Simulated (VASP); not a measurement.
The system is Tl.

```xyz
2
Lattice="3.4560 0.0000 0.0000 -1.7280 2.9930 0.0000 0.0000 0.0000 5.5250" Properties=species:S:1:pos:R:3 pbc="T T T"
Tl    0.0000    1.9953    1.3813
Tl    1.7280    0.9977    4.1438
```

* Program: VASP 6.6.1
* Task: relaxation of cell and atoms
* Functional: PBEsol
* Potentials or basis: VASP PAW PBE potentials, release 64 (Tl_d)
* Cutoff: 500 eV
* k mesh: 7 × 7 × 4
* Occupations: fermi-dirac, width 0.02 eV
* Spin: no spin polarisation

At the start: pressure 0.0 GPa; volume 28.57 Å³/atom.

Q: Where does the relaxation end?

A: Over 7 steps the energy falls by 4.5 meV/atom and the volume is 28.50 Å³/atom (-0.3 %); space group P6_3/mmc (No. 194, to 0.1 Å) before and after.

Step by step:
```
step  energy change (eV)  largest force (eV/Å)  pressure (GPa)  volume (Å³)
   1              0.0000                0.0000            0.03        57.15
   2             -0.0052                0.0000           -0.06        57.19
   3             -0.0048                0.0000           -0.06        57.26
   4             -0.0088                0.0000           -0.12        57.23
   5             -0.0089                0.0000           -0.12        57.23
   6             -0.0089                0.0000           -0.13        57.23
   7             -0.0089                0.0000            0.02        56.99
```

Final structure:
```
CELL_PARAMETERS angstrom
3.41303 0.00000 0.00000
-1.70651 2.95576 0.00000
0.00000 0.00000 5.64958
ATOMIC_POSITIONS crystal
Tl 0.33333 0.66667 0.25000
Tl 0.66667 0.33333 0.75000
```

Caveat: the PAW data sets were made with another functional, which shifts forces and pressure a little.

Timing: the PBEsol cell relaxation behind this (2 atoms in its input) took 2.8 min (wall time) on one MPI rank of Intel Xeon 8259CL. The command was `mpirun -np 1 vasp_std > vasp.out`. The host was shared, so the time is rough.
